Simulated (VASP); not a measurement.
Crystal: Er2O.

```
CELL_PARAMETERS angstrom
3.49621 -0.04810 0.01883
-1.78977 2.99969 0.00327
0.06098 0.04743 11.07753
ATOMIC_POSITIONS crystal
Er 0.30991 0.70087 0.11623
Er 0.39142 0.68413 0.61957
Er 0.59426 0.33934 0.40553
Er 0.68382 0.30470 0.88284
O 0.98305 0.95025 0.49586
O 0.03754 0.02072 0.97997
```

- Program: VASP 6.6.1
- Task: relaxation of cell and atoms
- Functional: PBE
- Potentials or basis: VASP PAW PBE potentials, release 64 (Er_3, O), 4f in core
- Cutoff: 600 eV
- k mesh: 6 × 6 × 2
- Occupations: gaussian, width 0.2 eV
- Spin: no spin polarisation

At the start: pressure 9.6 GPa; volume 19.20 Å³/atom.

Problem. How do energy, volume and symmetry change on relaxing?

Solution. Over 20 steps the energy falls by 198.4 meV/atom and the volume is 19.76 Å³/atom (+2.9 %); space group P1 (No. 1, to 0.1 Å) before, P-3m1 (No. 164, to 0.1 Å).

Step by step:
```tsv
step	energy change (eV)	largest force (eV/Å)	pressure (GPa)	volume (Å³)
1	0.0000	3.9076	9.63	115.22
2	-0.5011	0.5944	-8.26	135.45
3	-0.7457	1.0632	-3.23	127.12
4	-0.9475	0.7383	-1.30	122.41
5	-1.0298	0.5287	1.62	117.21
6	-1.1108	0.4301	0.01	118.43
7	-1.1250	0.4009	-0.83	119.22
8	-1.1591	0.2505	0.65	117.47
9	-1.1608	0.2752	1.10	116.97
10	-1.1803	0.2020	-0.22	118.94
11	-1.1804	0.1972	-0.32	119.08
12	-1.1862	0.1270	0.10	118.56
13	-1.1868	0.0945	0.32	118.29
14	-1.1889	0.0420	-0.23	118.98
15	-1.1890	0.0451	-0.17	118.91
16	-1.1899	0.0375	0.05	118.57
17	-1.1900	0.0389	0.12	118.51
18	-1.1902	0.0318	-0.14	118.73
19	-1.1902	0.0333	-0.08	118.70
20	-1.1906	0.0212	-0.03	118.58
```

Final structure:
```
CELL_PARAMETERS angstrom
3.47591 0.00058 -0.00143
-1.73831 3.00982 -0.00021
0.00588 -0.00221 11.33385
ATOMIC_POSITIONS crystal
Er 0.33991 0.67131 0.11938
Er 0.32735 0.66241 0.61944
Er 0.66089 0.32850 0.38076
Er 0.67176 0.33798 0.88064
O 0.99375 0.99492 0.50023
O 0.00633 0.00488 0.99955
```

Caveat: the run has no spin polarisation.

The PBE cell relaxation behind this (6 atoms in its input) took 26 min of wall time on one MPI rank of Intel Xeon 6975P-C (Granite Rapids). Launch command: `mpirun -np 1 vasp_std > vasp.out`. The host was shared, so the time is rough.
